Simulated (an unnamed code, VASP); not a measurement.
Two plane-wave programs on HgSe2

The input INCAR:

```
SYSTEM = HgSe2
ALGO = Normal ; EDIFF = 1E-6
EDIFFG = -0.01 ; ENCUT = 600
GGA = PE ; IBRION = 2
ISIF = 3 ; ISMEAR = 0
LASPH = .True. ; LCHARG = .False.
LREAL = .False. ; LWAVE = .False.
NELM = 60 ; NSW = 100
PREC = Accurate ; SIGMA = 0.1
```

The input KPOINTS:

```
k-points
0
Gamma
  12 12 12
  0 0 0
```

File POSCAR:

```
HgSe2
1.0
    4.6991136921      0.0000000000      0.0000000000
   -2.3495568461      4.0695518326      0.0000000000
    0.0000000000      0.0000000000      3.8773109288
Hg Se
1 2
Direct
    0.0000000000      0.0000000000      0.0000000000
    0.3333333333      0.6666666667      0.5000000000
    0.6666666667      0.3333333333      0.5000000000
```

Input for the unnamed code:

```yaml
crystal:
  lattice:
    - [4.6991136921, 0.0, 0.0]
    - [-2.3495568461, 4.0695518326, 0.0]
    - [0.0, 0.0, 3.8773109288]
  atoms:
    - { symbol: Hg, position: [0.0, 0.0, 0.0] }
    - { symbol: Se, position: [0.3333333333, 0.6666666667, 0.5] }
    - { symbol: Se, position: [0.6666666667, 0.3333333333, 0.5] }
basis:
  ecutwfc: 420
kpoints:
  mp_grid: { grid: [12, 12, 12] }
hamiltonian:
  xc: pbe
scf:
  occupations: { method: gaussian, width: 0.1 }
output:
  forces: true
  stress: true
  eigenvalues: true
relax:
  adjacent_minimum: "off"
  f_tol: 0.01
  max_steps: 80
  cell: { stress_tol: 0.05 }
```

Alike in both runs: task relaxation of cell and atoms; functional PBE; k mesh 12 × 12 × 12; occupations gaussian, width 0.1 eV; no spin polarisation.

```csv
,VASP,unnamed code
version,VASP 6.6.1,unnamed code
potentials or method,"VASP PAW PBE potentials, release 64 (Hg, Se)","scalar-relativistic, plane waves, PAW"
plane-wave cutoff (eV),600,420
valence electrons in the cell,24,52
```

```csv
,VASP,unnamed code,unnamed code less VASP
"gap on the k mesh at the Fermi level, each at its own relaxed structure (eV)",none,none,-
relaxed volume (Å³/atom),25.53,25.35,-0.179
relaxed length of the cell vector where the two differ most in proportion (Å),4.028,4.000,-0.0277
```

A gap of «none» marks a metal or a gap that the smearing closes. VASP's potentials hold 24 valence electrons a cell and the unnamed code's 52, so a difference there can come from the potentials and not from the codes.

Spin-orbit coupling is off throughout.

Run times:

|  | unnamed code | VASP |
| --- | --- | --- |
| wall time | 100 s | not given |
| run on | 1 thread | 1 core |
| processor | Arm Neoverse V1 | AMD EPYC 7R13 |
| launch command | `dft run input.yaml --threads 1 --pin off --max-ram 2560MiB --backend cpu --events-out ev --progress --plain --runs-dir out` | `mpirun -np 1 vasp_std > vasp.out` |

Each run was timed once on a shared host, so it is rough. The unnamed code's time covers its whole relaxation, of 6 steps. The unnamed code was a development build. These times show the scale of the cost.
